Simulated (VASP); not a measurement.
The system is TiN.

```
Ti N
1.0
     0.00000    2.18286    2.18286
     2.18286    0.00000    2.18286
     2.18286    2.18286    0.00000
Ti N
1 1
Direct
  0.00000 0.00000 0.00000
  0.50000 0.50000 0.50000
```

Base run:

| Quantity | Value |
| --- | --- |
| Program | VASP 6.6.1 |
| Functional | PBEsol |
| Potentials or basis | VASP PAW PBE potentials, release 64 (Ti_sv, N) |
| Cutoff | 520 eV |
| k mesh | 20 × 20 × 20 |
| Occupations | gaussian, width 0.15 eV |
| Spin | collinear spin |
| Starting moments | [0.75, 0.0] μB |
| Fixed moment | 0.75 μB |

Its results: pressure -22.4 GPa; site moments Ti +0.58; N +0.03 μB.

Problem. The run is repeated on the same cell with these changes: fixed moment from 0.75 μB to 1 μB; moments at the start from [0.75, 0.0] to [1.0, 0.0]. What comes out?

Solution. Pressure -19.1 GPa; site moments Ti +0.76; N +0.04 μB.

Caveats: the cell stands under tension; the PAW data sets were made with another functional, which shifts forces and pressure a little; the total moment is fixed, so each spin has its own Fermi level and the state may be an excited one.

Time and hardware: two timed runs behind this (PBEsol single point; inputs of 2 atoms) took 2.4 min of wall time each, on one MPI rank of AMD EPYC 9R45 (Zen 5). Launch command: `mpirun -np 1 vasp_std > vasp.out`. The hosts were shared, so the times are rough.
